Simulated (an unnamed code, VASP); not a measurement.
## One calculation of Au, two programs

File INCAR:

```
SYSTEM = Au
PREC = Accurate ; ENCUT = 600
EDIFF = 1E-6 ; ISMEAR = -1
SIGMA = 0.1 ; LREAL = .False.
LASPH = .True. ; NELM = 100
ALGO = Normal ; ISIF = 3
LWAVE = .False. ; LCHARG = .False.
GGA = B5 ; ALDAX = 1.0
AGGAX = 1.0 ; AGGAC = 1.0
ALDAC = 0.0 ; IBRION = 2
NSW = 80 ; EDIFFG = -0.01
```

File KPOINTS:

```
Automatic mesh
0
Gamma
  8 8 11
  0 0 0
```

Contents of POSCAR:

```
Au
1.0
    4.5761069469      0.0000000000      0.0000000000
   -2.2880534735      3.9630248665      0.0000000000
    0.0000000000      0.0000000000      2.8051535585
Au
3
Direct
    0.0000000000      0.0000000000      0.0000000000
    0.3333333333      0.6666666667      0.5000000000
    0.6666666667      0.3333333333      0.5000000000
```

Input for the unnamed code:

```yaml
crystal:
  lattice:
    - [4.5761069469, 0.0, 0.0]
    - [-2.2880534735, 3.9630248665, 0.0]
    - [0.0, 0.0, 2.8051535585]
  atoms:
    - { symbol: Au, position: [0.0, 0.0, 0.0] }
    - { symbol: Au, position: [0.3333333333, 0.6666666667, 0.5] }
    - { symbol: Au, position: [0.6666666667, 0.3333333333, 0.5] }
hamiltonian:
  xc: blyp
  pseudopotentials:
    kind: paw
    paw:
      Au: "pseudopotentials/Au.paw"
basis:
  ecutwfc: 420
  fft_grid_basis: typed
kpoints:
  mp_grid: { grid: [8, 8, 11], shift: [0, 0, 0] }
magnetization:
  spin_polarized: false
scf:
  occupations: { method: fermi_dirac, width: 0.1 }
relax:
  max_steps: 60
  f_tol: 0.01
  cell: {}
```

Alike in both runs: task relaxation of cell and atoms; functional BLYP; k mesh 8 × 8 × 11; occupations fermi-dirac, width 0.1 eV; no spin polarisation.

|  | VASP | unnamed code |
| --- | --- | --- |
| version | VASP 6.6.1 | unnamed code |
| potentials or method | VASP PAW PBE potentials, release 64 (Au), cutoff 600 eV | plane waves (420 eV) with PAW, scalar-relativistic |
| valence electrons in the cell | 33 | 57 |

```tsv
	VASP	unnamed code	unnamed code less VASP
relaxed volume (Å³/atom)	19.96	19.87	-0.086
relaxed cell length with the largest relative difference (Å)	2.904	2.900	-0.0044
```

VASP's potentials were made for PBE, not for BLYP. VASP's potentials hold 33 valence electrons a cell and the unnamed code's 57, so a difference there can come from the potentials and not from the codes.

Spin-orbit coupling is off throughout. Noted on VASP's run: the volume moved by over 15 %.

Time and hardware:

|  | unnamed code | VASP |
| --- | --- | --- |
| wall time | 6 s | not given |
| run on | 2 threads | 1 core |
| processor | AMD EPYC 9R45 (Zen 5) | Intel Xeon Platinum 8259CL (Skylake/Cascade Lake) |
| launch command | not recorded | `mpirun -np 1 vasp_std > vasp.out` |

Each run was timed once on a host shared with other jobs, which can slow it. The unnamed code's time covers its whole relaxation, of 6 steps. The unnamed code was a development build.
